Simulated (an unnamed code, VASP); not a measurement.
Two plane-wave programs on Te

INCAR

```
SYSTEM = Te
ALGO     = Normal         ! electronic algorithm
EDIFF    = 1E-6           ! SCF threshold, eV
ENCUT    = 520            ! plane-wave cutoff, eV
GGA      = PE             ! functional
GGA_COMPAT= .FALSE.      
ISIF     = 2              ! what is computed and relaxed
ISMEAR   = 0              ! smearing method
LASPH    = .TRUE.         ! aspherical terms in the spheres
LCHARG   = .FALSE.        ! write CHGCAR
LORBIT   = 11             ! projections on sites
LORBMOM  = .TRUE.       
LREAL    = .FALSE.        ! projectors in reciprocal space
LSORBIT  = .TRUE.         ! spin-orbit coupling
LWAVE    = .FALSE.        ! write WAVECAR
MAGMOM   = 0 0 0 0 0 0 0 0 0 ! initial moments
NBANDS   = 31             ! bands
NELM     = 150            ! most SCF steps
PREC     = Accurate       ! precision mode
SIGMA    = 0.01           ! smearing width, eV
```

KPOINTS

```
k-points
0
G
  9 9 6
  0 0 0
```

Contents of POSCAR:

```
Te
1.0
    4.4469268669      0.0000000000      0.0000000000
   -2.2234634334      3.8511516355      0.0000000000
    0.0000000000      0.0000000000      5.9149200000
Te
3
Direct
    0.2690000000      0.0000000000      0.1666666667
    0.0000000000      0.2690000000      0.8333333333
    0.7310000000      0.7310000000      0.5000000000
```

Input for the unnamed code:

```yaml
crystal:
  lattice:
    - [4.4469268669, 0.0, 0.0]
    - [-2.2234634334, 3.8511516355, 0.0]
    - [0.0, 0.0, 5.91492]
  atoms:
    - { symbol: Te, position: [0.269, 0.0, 0.1666666667] }
    - { symbol: Te, position: [0.0, 0.269, 0.8333333333] }
    - { symbol: Te, position: [0.731, 0.731, 0.5] }
basis:
  ecutwfc: 420
kpoints:
  mp_grid: { grid: [9, 9, 6] }
hamiltonian:
  xc: pbe
scf:
  occupations: { method: gaussian, width: 0.01 }
output:
  forces: true
  stress: true
  eigenvalues: true
  populations: true
magnetization:
  noncollinear: true
  spin_orbit: true
```

Alike in both runs: task single point; functional PBE; k mesh 9 × 9 × 6; occupations gaussian, width 0.01 eV; non-collinear spin, spin-orbit coupling.

|  | VASP | unnamed code |
| --- | --- | --- |
| version | VASP 6.6.1 | unnamed code |
| potentials or method | VASP PAW PBE potentials, release 64 (Te) | plane waves, PAW |
| plane-wave cutoff (eV) | 520 | 420 |
| valence electrons in the cell | 18 | 48 |

```csv
,VASP,unnamed code,unnamed code less VASP
pressure (GPa),2.0,2.0,-0.01
"traceless stress, the component that is largest in VASP (GPa)",0.56,0.53,-0.031
rms of the force components (eV/Å),0.126,0.117,-0.0092
```

Atom by atom the forces differ by 0.009 eV/Å (rms over components). VASP's potentials hold 18 valence electrons a cell and the unnamed code's 48, so a difference there can come from the potentials and not from the codes.
